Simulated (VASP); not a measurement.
Set up this calculation in VASP 6.6.1, as the native input.

```
Task                   : single point
Functional             : PBE
Potentials or basis    : VASP PAW PBE potentials, release 64 (Fe, Pt)
Cutoff                 : 520 eV
k mesh                 : 10 × 10 × 7
Occupations            : methfessel-paxton, width 0.1 eV
Spin                   : collinear spin, ferromagnetic start
Starting moments       : [3.5, 0.0] μB
Dipole correction      : no
Further INCAR settings : ALGO = Normal; EDIFF = 1e-07; NBANDS = 20
```

The structure of FePt lies in POSCAR:

```
FePt
1.0
    2.7769155219      0.0000000000      0.0000000000
    0.0000000000      2.7769155219      0.0000000000
    0.0000000000      0.0000000000      3.7929596994
Fe Pt
1 1
Direct
    0.0000000000      0.0000000000      0.0000000000
    0.5000000000      0.5000000000      0.5000000000
```

These files were run (other wordings do the same):

INCAR

```
SYSTEM = FePt
PREC = Accurate
ENCUT = 520
EDIFF = 1E-7
ISMEAR = 1
SIGMA = 0.1
LREAL = .False.
LASPH = .True.
NELM = 150
ALGO = Normal
ISIF = 2
LWAVE = .False.
LCHARG = .False.
ISPIN = 2
MAGMOM = 3.5 0
LORBIT = 11
LMAXMIX = 4
GGA = PE
NBANDS = 20
```

KPOINTS

```
regular mesh
0
Gamma
  10 10 7
  0 0 0
```

Potentials or basis: VASP PAW PBE potentials, release 64 (Fe, Pt).

Command:

```sh
$ cat potpaw_PBE.64/Fe/POTCAR potpaw_PBE.64/Pt/POTCAR > POTCAR
$ mpirun -np 1 vasp_std > vasp.out
```

Results of the run:

| Item | Value |
| --- | --- |
| Pressure | -8.0 GPa |
| Net moment | 3.39 μB per cell |
| Site moments | Fe +3.02; Pt +0.35 μB |
| Valence electrons inside the program's atomic spheres | Fe 6.87; Pt 9.31 |

Caveat: the cell stands under tension.

Wall time 54 s on 1 thread of Intel Xeon 8481C, with other jobs on the host, peak memory 0.22 GiB.
